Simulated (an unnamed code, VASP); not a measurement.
## One calculation of Be2H3, two programs

```xyz
5
Lattice="3.0447 0.0026 -0.0065 1.5222 3.6995 0.0032 0.2204 1.9686 4.5660" Properties=species:S:1:pos:R:3 pbc="T T T"
Be    3.8039    2.8118    0.2360
Be    0.7593    0.8667    0.2386
H     4.0227    3.8264    3.7076
H     0.7622    1.8510    1.3328
H     2.2809    0.4976    0.2330
```

Alike in both runs: functional PBE; k mesh 14 × 12 × 8; occupations gaussian, width 0.1 eV; no spin polarisation.

The unnamed code relaxed the structure, and its values are those at the end. VASP's run is a single point on that final structure, the one shown.

|  | VASP | unnamed code |
| --- | --- | --- |
| version | VASP 6.6.1 | unnamed code |
| potentials or method | VASP PAW PBE potentials, release 64 (Be, H) | scalar-relativistic, plane waves, PAW |
| plane-wave cutoff (eV) | 520 | 420 |
| valence electrons in the cell | 7 | 7 |

VASP gave:

* gap on the k mesh at the Fermi level (eV): none
* pressure (GPa): 0.0
* rms of the force components (eV/Å): 0.005

Q: Which values does the unnamed code return?

A: gap on the k mesh at the Fermi level (eV): none; pressure (GPa): 0.0; rms of the force components (eV/Å): 0.001.

A gap of «none» marks a metal or a gap that the smearing closes.

How long it took:

|  | unnamed code | VASP |
| --- | --- | --- |
| wall time | 112 s | not given |
| run on | 1 thread | 1 core |
| processor | Intel Xeon 6975P-C (Granite Rapids) | virtual AMD Turin |
| launch command | `dft run input.yaml --threads 1 --pin off --max-ram 2560MiB --backend cpu --events-out ev --progress --plain --runs-dir out` | `mpirun -np 1 vasp_std > vasp.out` |

Each time is that of a single run on a host shared with other jobs, which can slow it. The unnamed code's time covers its whole relaxation, of 8 steps. The unnamed code was a development build. These times show the scale of the cost.
